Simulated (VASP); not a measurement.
The system is Na2I.

```xyz
3
Lattice="-2.0206 2.0206 4.9568 2.0206 -2.0206 4.9568 2.0206 2.0206 -4.9568" Properties=species:S:1:pos:R:3 pbc="T T T"
Na    0.0000    0.0000    6.5926
Na    0.0000    0.0000    3.3211
I     0.0000    0.0000    0.0000
```

| Property | Result |
| --- | --- |
| Program | VASP 6.6.1 |
| Task | relaxation of cell and atoms |
| Functional | PBE |
| Potentials or basis | VASP PAW PBE potentials, release 64 (Na_pv, I) |
| Cutoff | 500 eV |
| k mesh | 6 × 6 × 6 |
| Occupations | gaussian, width 0.1 eV |
| Spin | no spin polarisation |

At the start: pressure 5.1 GPa; volume 26.98 Å³/atom.

**Question.** How do energy, volume and symmetry change on relaxing?

**Answer.** Over 22 steps the energy falls by 185.9 meV/atom and the volume is 36.71 Å³/atom (+36.1 %); space group I4/mmm (No. 139, to 0.1 Å) before and after.

Step by step:
| step | energy change (eV) | largest force (eV/Å) | pressure (GPa) | volume (Å³) |
| --- | --- | --- | --- | --- |
| 1 | 0.0000 | 0.0528 | 5.08 | 80.95 |
| 2 | -0.2454 | 0.0832 | 2.02 | 91.37 |
| 3 | -0.3315 | 0.1227 | 0.40 | 101.32 |
| 4 | -0.3404 | 0.1398 | -0.14 | 105.78 |
| 5 | -0.3405 | 0.1420 | -0.19 | 106.36 |
| 6 | -0.3541 | 0.1599 | -0.15 | 106.01 |
| 7 | -0.3942 | 0.2165 | 0.05 | 104.85 |
| 8 | -0.4589 | 0.2908 | 0.62 | 101.91 |
| 9 | -0.2829 | 0.2358 | 3.00 | 93.89 |
| 10 | -0.4726 | 0.2803 | 0.88 | 100.85 |
| 11 | -0.4721 | 0.2847 | 1.14 | 99.78 |
| 12 | -0.4814 | 0.2808 | 1.05 | 100.64 |
| 13 | -0.4960 | 0.2636 | 0.78 | 103.04 |
| 14 | -0.5094 | 0.2488 | 0.59 | 104.38 |
| 15 | -0.5346 | 0.2047 | 0.06 | 108.45 |
| 16 | -0.5284 | 0.1283 | -0.70 | 116.80 |
| 17 | -0.5403 | 0.1709 | -0.29 | 111.90 |
| 18 | -0.5449 | 0.1439 | -0.21 | 111.31 |
| 19 | -0.5518 | 0.0550 | 0.05 | 109.54 |
| 20 | -0.5519 | 0.0409 | 0.10 | 109.27 |
| 21 | -0.5548 | 0.0303 | 0.09 | 109.58 |
| 22 | -0.5578 | 0.0082 | 0.09 | 110.14 |

Final structure:
```
CELL_PARAMETERS angstrom
-2.00564 2.00564 6.84497
2.00564 -2.00564 6.84497
2.00564 2.00564 -6.84497
ATOMIC_POSITIONS crystal
Na 0.64044 0.64044 0.00000
Na 0.35956 0.35956 0.00000
I 0.00000 0.00000 0.00000
```

Caveat: the volume moved by over 15 % at a fixed basis, so the end points are rough.

The PBE cell relaxation behind this (3 atoms in its input) took 12 min of wall time on one MPI rank of Intel Xeon 8481C. Launch command: `mpirun -np 1 vasp_std > vasp.out`. The host was shared with other jobs, which can slow a run.
